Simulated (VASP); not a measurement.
# TiC3 (P4/mmm) in VASP: a series of runs

TiC3 is run at these levels: PBE; tasks: relaxation of cell and atoms.

Everything below comes from runs of VASP 6.6.1. Logs are shortened: lines on timing, memory, paths and dates and some standing lists are left out, and cuts for length are marked.

## Step 1: The cell of the first run

It takes space group P4/mmm (No. 123, tetragonal). The conventional cell has a = 3.710 Å, b = 3.710 Å, c = 4.128 Å, α = 90.00°, β = 90.00°, γ = 90.00°. Ti (site symmetry 4/mmm) has 6 C at 1.86 to 2.06 Å within 2.5 Å. Within 2.8 Å of C (site symmetry 4/mmm) lie 2 Ti at 2.06 Å and 8 C at 2.78 Å. Within 2.5 Å of C (site symmetry mmm) lie 2 Ti at 1.86 Å.

The cell was generated, and may not be a known phase.

## Step 2: Relaxation of cell and atoms, PBE

File INCAR:

```
SYSTEM = TiC3
PREC = Accurate ; ENCUT = 600
EDIFF = 1E-7 ; ISMEAR = 0
SIGMA = 0.2 ; LREAL = .False.
LASPH = .True. ; NELM = 120
ALGO = Normal ; ISIF = 3
LWAVE = .False. ; LCHARG = .False.
GGA = PE ; IBRION = 2
NSW = 36 ; EDIFFG = -0.08
GGA_COMPAT = .False. ; NELMIN = 4
```

File KPOINTS:

```
Automatic mesh
0
Gamma
  5 5 5
  0 0 0
```

File POSCAR:

```
TiC3
1.0
    3.7100942500      0.0000000000      0.0000000000
    0.0000000000      3.7100942500      0.0000000000
    0.0000000000      0.0000000000      4.1281356100
Ti C
1 3
Direct
    0.0000000000      0.0000000000      0.5000000000
    0.0000000000      0.0000000000      0.0000000000
    0.0000000000      0.5000000000      0.5000000000
    0.5000000000      0.0000000000      0.5000000000
```

Potentials or basis: VASP PAW PBE potentials, release 64 (Ti_sv, C).

Command:

```
$ cat potpaw_PBE.64/Ti_sv/POTCAR potpaw_PBE.64/C/POTCAR > POTCAR
$ mpirun -np 1 vasp_std > vasp.out
```

OUTCAR:

```text
SYSTEM = TiC3
   PREC = Accurate
   ENCUT = 600
   EDIFF = 1E-7
   ISMEAR = 0
   LREAL = .False.
   LASPH = .True.
   NELM = 120
   ISIF = 3
   GGA = PE
   IBRION = 2
   NSW = 36
   EDIFFG = -0.08
   NELMIN = 4

 ion  position               nearest neighbor table
   1  0.000  0.000  0.500-   3 1.86   4 1.86   3 1.86   4 1.86   2 2.06   2 2.06
   2  0.000  0.000  0.000-   1 2.06   1 2.06
   3  0.000  0.500  0.500-   1 1.86   1 1.86
   4  0.500  0.000  0.500-   1 1.86   1 1.86

  LATTYP: Found a simple tetragonal cell.
 ALAT       =     3.7100942500
 C/A-ratio  =     1.1126767494

  Lattice vectors:

 A1 = (   3.7100942500,   0.0000000000,   0.0000000000)
 A2 = (   0.0000000000,   3.7100942500,   0.0000000000)
 A3 = (   0.0000000000,   0.0000000000,   4.1281356100)

Analysis of symmetry for initial positions (statically):
=====================================================================
 Subroutine PRICEL returns:
 Original cell was already a primitive cell.

 Routine SETGRP: Setting up the symmetry group for a
 simple tetragonal supercell.

 Subroutine GETGRP returns: Found 16 space group operations
 (whereof 16 operations were pure point group operations)
 out of a pool of 16 trial point group operations.

The static configuration has the point symmetry D_4h.

Analysis of symmetry for dynamics (positions and initial velocities):
=====================================================================
 Subroutine PRICEL returns:
 Original cell was already a primitive cell.

 Routine SETGRP: Setting up the symmetry group for a
 simple tetragonal supercell.

 Subroutine GETGRP returns: Found 16 space group operations
 (whereof 16 operations were pure point group operations)
 out of a pool of 16 trial point group operations.

The dynamic configuration has the point symmetry D_4h.

 Subroutine INISYM returns: Found 16 space group operations
 (whereof 16 operations are pure point group operations),
 and found     1 'primitive' translations

----------------------------------------------------------------------------------------

                                     Primitive cell

  volume of cell :      56.8230

  direct lattice vectors                    reciprocal lattice vectors
     3.710094250  0.000000000  0.000000000     0.269534932  0.000000000  0.000000000
     0.000000000  3.710094250  0.000000000     0.000000000  0.269534932  0.000000000
     0.000000000  0.000000000  4.128135610     0.000000000  0.000000000  0.242240104

  length of vectors
     3.710094250  3.710094250  4.128135610     0.269534932  0.269534932  0.242240104

  position of ions in fractional coordinates (direct lattice)
     0.000000000  0.000000000  0.500000000
     0.000000000  0.000000000  0.000000000
     0.000000000  0.500000000  0.500000000
     0.500000000  0.000000000  0.500000000

  ion indices of the primitive-cell ions
   primitive index   ion index
                 1           1
                 2           2
                 3           3
                 4           4

----------------------------------------------------------------------------------------

 KPOINTS: Automatic mesh

Automatic generation of k-mesh.
 Grid dimensions read from file:
 generate k-points for:    5    5    5

 Generating k-lattice:

  Cartesian coordinates                     Fractional coordinates (reciprocal lattice)
     0.053906986  0.000000000  0.000000000     0.200000000  0.000000000  0.000000000
     0.000000000  0.053906986  0.000000000     0.000000000  0.200000000  0.000000000
     0.000000000  0.000000000  0.048448021     0.000000000  0.000000000  0.200000000

  Length of vectors
     0.053906986  0.053906986  0.048448021

  Shift w.r.t. Gamma in fractional coordinates (k-lattice)
     0.000000000  0.000000000  0.000000000

 Subroutine IBZKPT returns following result:
 ===========================================

 Found     18 irreducible k-points:

 Following reciprocal coordinates:
            Coordinates               Weight
  0.000000  0.000000  0.000000      1.000000
  0.200000  0.000000  0.000000      4.000000
  0.400000  0.000000  0.000000      4.000000
  0.200000  0.200000  0.000000      4.000000
  0.400000  0.200000  0.000000      8.000000
  0.400000  0.400000  0.000000      4.000000
[... 10 lines left out ...]
  0.400000  0.200000  0.400000     16.000000
  0.400000  0.400000  0.400000      8.000000
   k-points           NKPTS =     18   k-points in BZ     NKDIM =     18   number of bands    NBANDS=     16
   number of dos      NEDOS =    301   number of ions     NIONS =      4
   total plane-waves  NPLWV =  32400
   dimension x,y,z NGX =    30 NGY =   30 NGZ =   36
   dimension x,y,z NGXF=    60 NGYF=   60 NGZF=   72
   ions per type =               1   3
   NGX,Y,Z   is equivalent  to a cutoff of  13.44, 13.44, 14.50 a.u.
   NGXF,Y,Z  is equivalent  to a cutoff of  26.89, 26.89, 29.00 a.u.
 SYSTEM =  TiC3
   PREC   = accura    normal or accurate (medium, high low for compatibility)
   ISTART =      0    job   : 0-new  1-cont  2-samecut
   ICHARG =      2    charge: 1-file 2-atom 10-const
   ISPIN  =      1    spin polarized calculation?
   LNONCOLLINEAR =      F non collinear calculations
   LSORBIT =      F    spin-orbit coupling
   LASPH  =      T    aspherical Exc in radial PAW
   ENCUT  =  600.0 eV  44.10 Ry    6.64 a.u.   7.41  7.41  8.24*2*pi/ulx,y,z
   NELM   =    120;   NELMIN=  4; NELMDL= -5     # of ELM steps
   EDIFF  = 0.1E-06   stopping-criterion for ELM
   LREAL  =      F    real-space projection
   EDIFFG = -.8E-01   stopping-criterion for IOM
   NSW    =     36    number of steps for IOM
   IBRION =      2    ionic relax: 0-MD 1-quasi-New 2-CG
   NFREE  =      1    steps in history (QN), initial steepest desc. (CG)
   ISIF   =      3    stress and relaxation
   ISYM   =      2    0-nonsym 1-usesym 2-fastsym
   POTIM  = 0.5000    time-step for ionic-motion
   TEBEG  =    0.0;   TEEND  =   0.0 temperature during run
   PSTRESS=    0.0 pullay stress
   NELECT =      24.0000    total number of electrons
   NUPDOWN=      -1.0000    fix difference up-down
   EMIN   =  10.00;   EMAX   =-10.00  energy-range for DOS
   EFERMI =   0.00;   METHOD = LEGACY
   ISMEAR =     0;   SIGMA  =   0.20  broadening in eV -4-tet -1-fermi 0-gaus
   EFERMI_NEDOS =   21; number of points for ismear=-14 and -15
   IALGO  =     38    algorithm
   IMIX   =      4    mixing-type and parameters
     AMIX     =   0.40;   BMIX     =  1.00
     AMIX_MAG =   1.60;   BMIX_MAG =  1.00
  volume/ion in A,a.u.               =      14.21        95.87
  Fermi-wavevector in a.u.,A,eV,Ry     =   1.228299  2.321148 20.527348  1.508718
  Thomas-Fermi vector in A             =   2.363229
   LORBIT       =      0    0 simple, 1 ext, 2 COOP (PROOUT), +10 PAW based schemes
   GGA     = PE    functional components
   LHFCALC =     F    Hartree Fock is set to
   AEXX    =    0.0000 exact exchange contribution
   IVDW    =     0    specifies the selected vdW correction
   LEPSILON=     F    determine dielectric tensor
   LRPA    =     F    only Hartree local field effects (RPA)
 conjugate gradient relaxation of ions
 non-spin polarized calculation
 Gauss-broadening in eV      SIGMA  =   0.20
  energy-cutoff  :      600.00
  volume of cell :       56.82
 maximum number of plane-waves:      1920
 NGX is ok and might be reduce to    30

--------------------------------------- Ionic step        1  -------------------------------------------

 number of electron      23.9999995 magnetization

 Free energy of the ion-electron system (eV)
  ---------------------------------------------------
  ext. energy  EPLUGINS =         0.00000000
  ---------------------------------------------------
  free energy    TOTEN  =       -23.77281848 eV

  energy without entropy =      -23.73916800  energy(sigma->0) =      -23.75599324

 E-fermi :   2.1850     XC(G=0):  -9.5286

 val. band max:        2.1720543082   @ k =   0.4000   0.0000   0.2000
 cond. band min:       2.3271908951   @ k =   0.4000   0.0000   0.0000
 fundamental gap:      0.1551365868
 Fermi energy:         2.1850023346

 k-point     1 :       0.0000    0.0000    0.0000
  band No.  band energies     occupation
      1     -52.3506      2.00000
      2     -28.9663      2.00000
      3     -28.9663      2.00000
      4     -28.6585      2.00000
      5      -9.0353      2.00000
      6      -6.2168      2.00000
[... 8 lines left out ...]
     15       4.9590      0.00000
     16       5.0510      0.00000
[... 381 lines left out ...]
 POSITION                                       TOTAL-FORCE (eV/Angst)
 -----------------------------------------------------------------------------------
     -0.00000     -0.00000      2.00083        -0.000000     -0.000000      0.000000
      0.00000      0.00000      0.00000         0.000000      0.000000      0.000000
     -0.00000      2.11249      2.00083         0.000000      0.000000      0.000000
      2.11249     -0.00000      2.00083         0.000000      0.000000      0.000000
 -----------------------------------------------------------------------------------
    total drift:                                0.000000      0.000000      0.000000

  FREE ENERGIE OF THE ION-ELECTRON SYSTEM (eV)
  ---------------------------------------------------
  free  energy   TOTEN  =       -24.5675560464 eV

  energy  without entropy=      -24.5163962225  energy(sigma->0) =      -24.54197613

--------------------------------------- Ionic step        3  -------------------------------------------

 number of electron      24.0000004 magnetization

 Free energy of the ion-electron system (eV)
  ---------------------------------------------------
  ext. energy  EPLUGINS =         0.00000000
  ---------------------------------------------------
  free energy    TOTEN  =       -24.75836177 eV

  energy without entropy =      -24.71877953  energy(sigma->0) =      -24.73857065

 E-fermi :   0.9517     XC(G=0):  -8.8832

 val. band max:        0.8358403532   @ k =   0.4000   0.0000   0.0000
 cond. band min:       1.1347708362   @ k =   0.2000   0.2000   0.4000
 fundamental gap:      0.2989304830
 Fermi energy:         0.9516716420

 k-point     1 :       0.0000    0.0000    0.0000
  band No.  band energies     occupation
      1     -53.9002      2.00000
      2     -30.2705      2.00000
      3     -30.2683      2.00000
      4     -30.2683      2.00000
      5      -9.4933      2.00000
      6      -6.9968      2.00000
[... 8 lines left out ...]
     15       3.7059      0.00000
     16       3.7097      0.00000
[... 343 lines left out ...]
 POSITION                                       TOTAL-FORCE (eV/Angst)
 -----------------------------------------------------------------------------------
     -0.00000     -0.00000      2.02240        -0.000000     -0.000000      0.000000
      0.00000      0.00000      0.00000         0.000000      0.000000      0.000000
     -0.00000      2.02469      2.02240         0.000000      0.000000      0.000000
      2.02469     -0.00000      2.02240         0.000000      0.000000      0.000000
 -----------------------------------------------------------------------------------
    total drift:                                0.000000      0.000000      0.000000

  FREE ENERGIE OF THE ION-ELECTRON SYSTEM (eV)
  ---------------------------------------------------
  free  energy   TOTEN  =       -24.7583617716 eV

  energy  without entropy=      -24.7187795281  energy(sigma->0) =      -24.73857065

 reached required accuracy - stopping structural energy minimisation
```

Run time: 1.7 min. Hardware: 1 thread of Intel Xeon (Emerald Rapids), shared host; peak memory 0.19 GiB.

What came out:

| Property | Result |
| --- | --- |
| Free energy | -24.7584 eV |
| Relaxed volume | 16.58 Å³/atom |
| Relaxed cell | a = 4.049 Å, b = 4.049 Å, c = 4.045 Å, α = 90.00°, β = 90.00°, γ = 90.00° |
| Space group after relaxing (to 0.1 Å) | Pm-3m (No. 221) |
| Energy gained by relaxing | 246.4 meV/atom |
| Ionic steps | 3 |
| Pressure after relaxing | 0.1 GPa |
| Band gap on the k mesh | zero (bands 12 and 13 overlap by 3.54 eV) |

The path:
| step | energy change (eV) | largest force (eV/Å) | pressure (GPa) | volume (Å³) |
| --- | --- | --- | --- | --- |
| 1 | 0.0000 | 0.0000 | 19.24 | 56.82 |
| 2 | -0.7947 | 0.0000 | -5.05 | 71.43 |
| 3 | -0.9855 | 0.0000 | 0.14 | 66.32 |

Final structure:
```cif
data_structure
_symmetry_space_group_name_H-M 'P 1'
_symmetry_Int_Tables_number 1
_cell_length_a 4.0494
_cell_length_b 4.0494
_cell_length_c 4.0448
_cell_angle_alpha 90.000
_cell_angle_beta 90.000
_cell_angle_gamma 90.000
_cell_volume 66.32
loop_
_atom_site_label
_atom_site_type_symbol
_atom_site_fract_x
_atom_site_fract_y
_atom_site_fract_z
_atom_site_occupancy
Ti1 Ti 0.00000 0.00000 0.50000 1
C1 C 0.00000 0.00000 0.00000 1
C2 C 0.00000 0.50000 0.50000 1
C3 C 0.50000 0.00000 0.50000 1
```

Caveat: the volume moved by over 15 % at a fixed basis, so the end points are rough.

## Step 3: Relaxation of cell and atoms, PBE

This run uses another cell than the first one, of 14.47 Å³/atom.

File INCAR:

```
PREC = Accurate
ENCUT = 600
EDIFF = 1E-7
ISMEAR = 0
SIGMA = 0.2
LREAL = F
LASPH = T
NELM = 120
ALGO = Normal
ISIF = 3
LWAVE = F
LCHARG = F
GGA = PE
IBRION = 2
NSW = 36
EDIFFG = -0.08
GGA_COMPAT = F
NELMIN = 4
```

File KPOINTS:

```
regular mesh
0
Gamma
  5 5 5
```

File POSCAR:

```
TiC3
1.0
    3.6577876000      0.0000000000      0.0000000000
    0.0000000000      3.6577876000      0.0000000000
    0.0000000000      0.0000000000      4.3262203500
Ti C
1 3
Direct
    0.0000000000      0.0000000000      0.5000000000
    0.5000000000      0.5000000000      0.5000000000
    0.0000000000      0.5000000000      0.5000000000
    0.5000000000      0.0000000000      0.5000000000
```

Potentials or basis: VASP PAW PBE potentials, release 64 (Ti_sv, C).

Command:

```
$ cat potpaw_PBE.64/Ti_sv/POTCAR potpaw_PBE.64/C/POTCAR > POTCAR
$ mpirun -np 1 vasp_std > vasp.out
```

It took 1.8 min on 1 thread of Intel Xeon 8481C, shared host; peak memory 0.19 GiB.

It converged, with:

| Quantity | Value |
| --- | --- |
| Free energy | -25.2704 eV |
| Relaxed volume | 16.70 Å³/atom |
| Relaxed cell | a = 3.931 Å, b = 3.931 Å, c = 4.324 Å, α = 90.00°, β = 90.00°, γ = 90.00° |
| Space group after relaxing (to 0.1 Å) | P4/mmm (No. 123) |
| Energy gained by relaxing | 235.6 meV/atom |
| Ionic steps | 4 |
| Pressure after relaxing | 0.0 GPa |
| Band gap on the k mesh | zero (bands 12 and 13 overlap by 1.24 eV) |

Stress tensor (GPa, compression positive):
```
-0.26  0.00  0.00
 0.00 -0.26  0.00
 0.00  0.00  0.44
```

The path:
| step | energy change (eV) | largest force (eV/Å) | pressure (GPa) | volume (Å³) |
| --- | --- | --- | --- | --- |
| 1 | 0.0000 | 0.0000 | 25.48 | 57.88 |
| 2 | 0.0205 | 0.0000 | -14.50 | 78.76 |
| 3 | -0.9407 | 0.0000 | -0.73 | 67.18 |
| 4 | -0.9425 | 0.0000 | -0.03 | 66.81 |

Final structure:
```xyz
4
Lattice="3.9308 0.0000 0.0000 0.0000 3.9308 0.0000 0.0000 0.0000 4.3241" Properties=species:S:1:pos:R:3 pbc="T T T"
Ti    0.0000    0.0000    2.1621
C     1.9654    1.9654    2.1621
C     0.0000    1.9654    2.1621
C     1.9654    0.0000    2.1621
```

Levels at points of the mesh, in eV from the Fermi level:
| k point | band 8 | band 9 | band 10 | band 11 | band 12 | band 13 | band 14 | band 15 | band 16 |
| --- | --- | --- | --- | --- | --- | --- | --- | --- | --- |
| (0.00, 0.00, 0.00) | -5.35 | -4.13 | -3.10 | -0.06 | 0.79 | 1.05 | 1.05 | 1.05 | 1.07 |

Caveat: the volume moved by over 15 % at a fixed basis, so the end points are rough.

The gap in the log of VASP goes by the Fermi energy; the results here count the filled bands.